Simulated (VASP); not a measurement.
CoOs3: single point with r2SCAN

CoOs3:

```
Os Co
1.0
     3.93696    0.00000    0.00000
     0.00000    3.93696    0.00000
     0.00000    0.00000    3.93696
Os Co
3 1
Cartesian
  0.0000 1.9685 1.9685
  1.9685 0.0000 1.9685
  1.9685 1.9685 0.0000
  0.0000 0.0000 0.0000
```

```
Program                : VASP 6.6.1
Task                   : single point
Functional             : r2SCAN
Potentials or basis    : VASP PAW PBE potentials, release 64 (Os, Co)
Cutoff                 : 660 eV
k mesh                 : 7 × 7 × 7
Occupations            : gaussian, width 0.0138 eV
Spin                   : no spin polarisation
Dipole correction      : no
Further INCAR settings : ALGO = Normal; EDIFF = 1e-06; NBANDS = 24
```

```json
{
  "Pressure": "-40.0 GPa",
  "Band gap on the k mesh": "zero (an odd number of electrons rules out a gap without spin polarisation)"
}
```

Levels at points of the mesh, in eV from the Fermi level:
| k point | band 13 | band 14 | band 15 | band 16 | band 17 | band 18 | band 19 | band 20 |
| --- | --- | --- | --- | --- | --- | --- | --- | --- |
| (0.00, 0.00, 0.00) | 1.10 | 1.10 | 1.10 | 1.33 | 1.33 | 2.31 | 2.31 | 2.31 |

Wall time 3.6 min on 1 thread of Intel Xeon 8481C, on a shared host, peak memory 0.23 GiB.

Caveat: the cell stands under tension; the PAW data sets were made with another functional, which shifts forces and pressure a little; spin-orbit coupling is left out, which moves the levels of the heavy elements; the run has no spin polarisation. Spin polarisation is off, so any magnetic state and its effect on volume and gap are missing.
